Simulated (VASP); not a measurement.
Input of a VASP 6.6.1 run:

INCAR

```
SYSTEM = Au
  ALGO = Normal
  EDIFF = 1E-6
  ENCUT = 500
  GGA = PS
  GGA_COMPAT = .False.
  ISIF = 2
  ISMEAR = 1
  LASPH = .True.
  LCHARG = .False.
  LREAL = .False.
  LWAVE = .False.
  NBANDS = 12
  NELM = 120
  PREC = Accurate
  SIGMA = 0.1
```

Contents of KPOINTS:

```
k-points
0
Gamma
  20 20 20
  0 0 0
```

POSCAR

```
Au
1.0
    0.0000000000      2.0418106850      2.0418106850
    2.0418106850      0.0000000000      2.0418106850
    2.0418106850      2.0418106850      0.0000000000
Au
1
Direct
    0.0000000000      0.0000000000      0.0000000000
```

Potentials or basis: VASP PAW PBE potentials, release 64 (Au).

Launch:

```bash
$ cat potpaw_PBE.64/Au/POTCAR > POTCAR
$ mpirun -np 1 vasp_std > vasp.out
```

**Question.** What does it give for the pressure?

**Answer.** -0.3 GPa.

**Question.** What does it give for the band gap on the k mesh?

**Answer.** Zero (an odd number of electrons rules out a gap without spin polarisation).

Caveat: the PAW data sets were made with another functional, which shifts forces and pressure a little; spin-orbit coupling is left out, which moves the levels of the heavy elements.

The PBEsol single point behind this needed 42 s of wall time on one MPI rank of Intel Xeon 8481C. The host was shared with other jobs, which can slow a run.
